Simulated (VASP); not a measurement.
A run of VASP 6.6.1:

The input POSCAR:

```
KSi6
1.0
    5.1141210000      0.0000000000      0.0000000000
    0.0000000000      5.1141210000      0.0000000000
    0.0000000000      0.0000000000      5.1141210000
Si K
6 1
Direct
    0.1970000000      0.5000000000      0.5000000000
    0.5000000000      0.1970000000      0.5000000000
    0.8030000000      0.5000000000      0.5000000000
    0.5000000000      0.8030000000      0.5000000000
    0.5000000000      0.5000000000      0.1970000000
    0.5000000000      0.5000000000      0.8030000000
    0.0000000000      0.0000000000      0.0000000000
```

The input INCAR.step1:

```
PREC = Accurate
ENCUT = 400
EDIFF = 1E-6
ISMEAR = -1
SIGMA = 0.1
LREAL = False
LASPH = True
NELM = 120
ALGO = Normal
ISIF = 2
LWAVE = False
LCHARG = True
GGA = PS
NBANDS = 26
GGA_COMPAT = False
NEDOS = 2001
LORBIT = 11
```

The input KPOINTS.step1:

```
Automatic mesh
0
Gamma
  7 7 7
```

The input INCAR.step2:

```
PREC = Accurate
ENCUT = 400
EDIFF = 1E-6
ISMEAR = -5
SIGMA = 0.1
LREAL = False
LASPH = True
NELM = 120
ALGO = Normal
ISIF = 2
LWAVE = False
LCHARG = False
GGA = PS
LORBIT = 11
NEDOS = 2001
ICHARG = 11
GGA_COMPAT = False
```

File KPOINTS.step2:

```
Automatic mesh
0
Gamma
  11 11 11
```

Potentials or basis: VASP PAW PBE potentials, release 64 (Si, K_sv).

Command:

```sh
$ cat potpaw_PBE.64/Si/POTCAR potpaw_PBE.64/K_sv/POTCAR > POTCAR
$ cp INCAR.step1 INCAR
$ cp KPOINTS.step1 KPOINTS
$ mpirun -np 1 vasp_std > vasp.out
$ cp INCAR.step2 INCAR
$ cp KPOINTS.step2 KPOINTS
$ mpirun -np 1 vasp_std > vasp.out
```

Hardware: 1 thread of Intel Xeon 8481C (shared host).

Problem. How long does it take, and how much memory?

Solution. It took 2.2 min on 1 thread of Intel Xeon 8481C (shared host), peak memory 0.24 GiB. Counts: k points 56.
